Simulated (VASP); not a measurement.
Here is a VASP 6.6.1 calculation.

File INCAR:

```
METAGGA = R2SCAN
ISMEAR = 1
SIGMA = 0.1
LWAVE = False
LCHARG = False
ISIF = 2
ISYM = 0
PREC = Accurate
LASPH = True
LREAL = False
ALGO = Normal
EDIFF = 1E-7
NELM = 120
GGA_COMPAT = False
ENCUT = 390
LMIXTAU = True
NSIM = 4
```

KPOINTS

```
k-points
0
Gamma
  1 1 1
```

Contents of POSCAR:

```
ZrSiRu
1.0
    6.6838000000      0.0000000000      0.0000000000
   -3.3419000000      5.7883405938      0.0000000000
    0.0000000000      0.0000000000     11.0151000000
Ru Zr Si
9 9 9
Direct
    0.0083860000      0.2484210000      0.0011220000
    0.0113380000      0.2568710000      0.3355050000
   -0.0035780000      0.2412840000      0.6646660000
    0.7519180000      0.7602420000      0.0000550000
    0.7504480000      0.7601390000      0.3350970000
    0.7590270000      0.7568720000      0.6676820000
    0.2428450000     -0.0004270000     -0.0006360000
    0.2570570000      0.0047480000      0.3332110000
    0.2551940000      0.0094620000      0.6683340000
    0.0038610000      0.5767570000      0.1677360000
   -0.0051740000      0.5761160000      0.4971850000
    0.0039810000      0.5823570000      0.8337640000
    0.4167350000      0.4143300000      0.1703420000
    0.4207970000      0.4146700000      0.4975120000
    0.4224700000      0.4191520000      0.8321360000
    0.5792220000     -0.0021340000      0.1683280000
    0.5804850000     -0.0020770000      0.5056970000
    0.5845690000      0.0080610000      0.8307440000
    0.6667980000      0.3276880000     -0.0016170000
    0.6616550000      0.3302140000      0.3336790000
    0.6604260000      0.3306480000      0.6698550000
    0.3201090000      0.6649800000     -0.0005280000
    0.3310090000      0.6690290000      0.3336220000
    0.3366630000      0.6633230000      0.6664950000
    0.0042160000      0.0004470000      0.1684420000
   -0.0003970000      0.0036080000      0.4987670000
   -0.0038140000     -0.0016400000      0.8336980000
```

Potentials or basis: VASP PAW PBE potentials, release 64 (Ru_pv, Zr_sv, Si).

Run with:

```console
$ cat potpaw_PBE.64/Ru_pv/POTCAR potpaw_PBE.64/Zr_sv/POTCAR potpaw_PBE.64/Si/POTCAR > POTCAR
$ mpirun -np 8 vasp_std > vasp.out
```

Task: Predict the largest force.

Result: 1.122 eV/Å.

Task: Predict the pressure.

Result: 3.5 GPa.

Forces on the atoms (eV/Å):
```
Ru  -0.368 -0.275  0.266
Ru  -0.213 -0.560  0.497
Ru  -0.157  0.073 -0.602
Ru   0.501 -0.237  0.122
Ru   0.247 -0.287 -0.669
Ru   0.312 -0.182  0.405
Ru  -0.231 -0.238 -0.484
Ru  -0.802 -0.622 -0.213
Ru  -0.674 -0.550  0.399
Zr  -0.687  0.221 -0.060
Zr   0.026  0.505  0.445
Zr  -0.309  0.064 -0.288
Zr  -0.125  0.651 -0.447
Zr  -0.223  0.232 -0.023
Zr  -0.519  0.200  0.489
Zr   0.307  0.154 -0.148
Zr   0.124  0.116 -0.151
Zr   0.155 -0.643  0.213
Si   0.020  0.462  0.319
Si   0.318 -0.038  0.131
Si   0.526  0.752 -0.603
Si   1.106  0.095  0.166
Si   0.519  0.449  0.134
Si  -0.345 -0.093 -0.067
Si  -0.193 -0.101 -0.083
Si   0.595 -0.553  0.259
Si   0.091  0.405 -0.006
```

Caveat: the k points lie up to 1.09 Å⁻¹ apart; the cell differs from its parent crystal (atoms moved at random); the PAW data sets were made with another functional, which shifts forces and pressure a little.

Run time: the r2SCAN single point behind this (27 atoms in its input) took 90 s of wall time on 8 MPI ranks of AMD EPYC 7R13 (Zen 3). The host was shared with other jobs, which can slow a run.
